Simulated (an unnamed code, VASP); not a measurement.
**One calculation of Be, two programs**

INCAR

```
ALGO = Normal ; EDIFF = 1E-6
ENCUT = 520 ; GGA = PS
ISIF = 2 ; ISMEAR = -1
LASPH = True ; LCHARG = False
LREAL = False ; LWAVE = False
NBANDS = 9 ; NELM = 60
PREC = Accurate ; SIGMA = 0.1
```

The input KPOINTS:

```
k-points
0
Gamma
  24 24 12
```

File POSCAR:

```
Be
1.0
    2.1520676201      0.0000000000      0.0000000000
   -1.0760338101      1.8637452296      0.0000000000
    0.0000000000      0.0000000000      3.4091684359
Be
2
Direct
    0.3333333333      0.6666666667      0.2500000000
    0.6666666667      0.3333333333      0.7500000000
```

Input for the unnamed code:

```yaml
crystal:
  lattice:
    - [2.1520676201, 0.0, 0.0]
    - [-1.0760338101, 1.8637452296, 0.0]
    - [0.0, 0.0, 3.4091684359]
  atoms:
    - { symbol: Be, position: [0.3333333333, 0.6666666667, 0.25] }
    - { symbol: Be, position: [0.6666666667, 0.3333333333, 0.75] }
basis:
  ecutwfc: 420
kpoints:
  mp_grid: { grid: [24, 24, 12] }
  band_path:
    path:
      - [[0.0, 0.0, 0.0], [0.5, 0.0, 0.0], [0.33333333, 0.33333333, 0.0], [0.0, 0.0, 0.0], [0.0, 0.0, 0.5], [0.5, 0.0, 0.5], [0.33333333, 0.33333333, 0.5], [0.0, 0.0, 0.5]]
      - [[0.5, 0.0, 0.5], [0.5, 0.0, 0.0]]
      - [[0.33333333, 0.33333333, 0.5], [0.33333333, 0.33333333, 0.0]]
    npoints: 12
hamiltonian:
  xc: pbesol
scf:
  occupations: { method: fermi_dirac, width: 0.1 }
  n_extra_bands: 6
output:
  forces: true
  stress: true
  eigenvalues: true
```

Alike in both runs: task single point; functional PBEsol; k mesh 24 × 24 × 12; occupations fermi-dirac, width 0.1 eV; no spin polarisation.

|  | VASP | unnamed code |
| --- | --- | --- |
| version | VASP 6.6.1 | unnamed code |
| potentials or method | VASP PAW PBE potentials, release 64 (Be) | scalar-relativistic, plane waves, PAW |
| plane-wave cutoff (eV) | 520 | 420 |
| valence electrons in the cell | 4 | 4 |

VASP gave:

* gap on the k mesh at the Fermi level (eV): none
* pressure (GPa): 21.7
* traceless stress, the component that is largest in VASP (GPa): 0.05

Q: What did the unnamed code give for the same quantities?

A: gap on the k mesh at the Fermi level (eV): none; pressure (GPa): 21.2; traceless stress, the component that is largest in VASP (GPa): 0.00.

VASP's potentials were made for PBE, not for PBEsol. A gap of «none» marks a metal or a gap that the smearing closes.

Run times:

|  | unnamed code | VASP |
| --- | --- | --- |
| wall time | 8.9 s | not given |
| run on | 1 thread | 1 core |
| processor | Intel Xeon at 2.5 GHz (Skylake/Cascade Lake) | virtual AMD Turin |
| launch command | `dft run input.yaml --threads 1 --pin off --max-ram 2560MiB --backend cpu --events-out ev --progress --plain --runs-dir out` | `mpirun -np 1 vasp_std > vasp.out` |

Each run was timed once on a host shared with other jobs, which can slow it. A run may also have computed things that aren't shown. The unnamed code was a development build.
